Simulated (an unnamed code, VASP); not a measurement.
One calculation of Sn2Bi3O3, two programs

INCAR

```
ALGO = Normal ; EDIFF = 1E-6
EDIFFG = -0.08 ; ENCUT = 600
GGA = PE ; IBRION = 2
ISIF = 3 ; ISMEAR = 0
LASPH = True ; LCHARG = False
LREAL = False ; LWAVE = False
NELM = 80 ; NSW = 36
PREC = Accurate ; SIGMA = 0.2
```

File KPOINTS:

```
k-points
0
Gamma
  3 3 2
```

File POSCAR:

```
Sn2Bi3O3
1.0
    5.3177953200      0.0000000000      0.0000000000
    0.0000000000      5.3177953200      0.0000000000
    0.0000000000      0.0000000000      7.3433356500
Sn Bi O
2 3 3
Direct
    0.0000000000      0.0000000000      0.1775320400
    0.0000000000      0.0000000000      0.8224679600
    0.5000000000      0.5000000000      0.7822935100
    0.5000000000      0.5000000000      0.2177064900
    0.0000000000      0.0000000000      0.5000000000
    0.0000000000      0.5000000000      0.5000000000
    0.5000000000      0.0000000000      0.5000000000
    0.5000000000      0.5000000000      0.0000000000
```

Input for the unnamed code:

```yaml
crystal:
  lattice:
    - [5.31779532, 0.0, 0.0]
    - [0.0, 5.31779532, 0.0]
    - [0.0, 0.0, 7.34333565]
  atoms:
    - { symbol: Sn, position: [0.0, 0.0, 0.17753204] }
    - { symbol: Sn, position: [0.0, 0.0, 0.82246796] }
    - { symbol: Bi, position: [0.5, 0.5, 0.78229351] }
    - { symbol: Bi, position: [0.5, 0.5, 0.21770649] }
    - { symbol: Bi, position: [0.0, 0.0, 0.5] }
    - { symbol: O, position: [0.0, 0.5, 0.5] }
    - { symbol: O, position: [0.5, 0.0, 0.5] }
    - { symbol: O, position: [0.5, 0.5, 0.0] }
basis:
  ecutwfc: 420
kpoints:
  mp_grid: { grid: [3, 3, 2] }
hamiltonian:
  xc: pbe
scf:
  occupations: { method: gaussian, width: 0.2 }
  lower_state_search: "off"
output:
  forces: true
  stress: true
  eigenvalues: true
relax:
  adjacent_minimum: "off"
  f_tol: 0.08
  max_steps: 16
  cell: { stress_tol: 0.8 }
```

Alike in both runs: task relaxation of cell and atoms; functional PBE; k mesh 3 × 3 × 2; occupations gaussian, width 0.2 eV; no spin polarisation.

|  | VASP | unnamed code |
| --- | --- | --- |
| version | VASP 6.6.1 | unnamed code |
| potentials or method | VASP PAW PBE potentials, release 64 (Sn_d, Bi_d, O) | scalar-relativistic, plane waves, PAW |
| plane-wave cutoff (eV) | 600 | 420 |
| valence electrons in the cell | 91 | 91 |

The unnamed code gave:

```
gap on the k mesh at the Fermi level, each at its own relaxed structure (eV)  : none
relaxed volume (Å³/atom)                                                      : 22.64
relaxed length of the cell vector where the two differ most in proportion (Å) : 9.069
```

What did VASP give for the same quantities?

gap on the k mesh at the Fermi level, each at its own relaxed structure (eV): none; relaxed volume (Å³/atom): 22.54; relaxed length of the cell vector where the two differ most in proportion (Å): 9.024.

A gap of «none» marks a metal or a gap that the smearing closes.

The k mesh is coarse, so the values compare programs but aren't converged. Spin-orbit coupling is off throughout.

Run times:

|  | unnamed code | VASP |
| --- | --- | --- |
| wall time | 27 s | not given |
| run on | 1 thread | 1 core |
| processor | AMD EPYC 9R45 (Zen 5) | AMD EPYC 9R45 (Zen 5) |
| launch command | `dft run input.yaml --threads 1 --pin off --max-ram 2560MiB --backend cpu --events-out ev --progress --plain --runs-dir out` | `mpirun -np 1 vasp_std > vasp.out` |

Each time is that of a single run on a host shared with other jobs, which can slow it. The unnamed code's time covers its whole relaxation, of 12 steps. The unnamed code was a development build. These times show the scale of the cost.
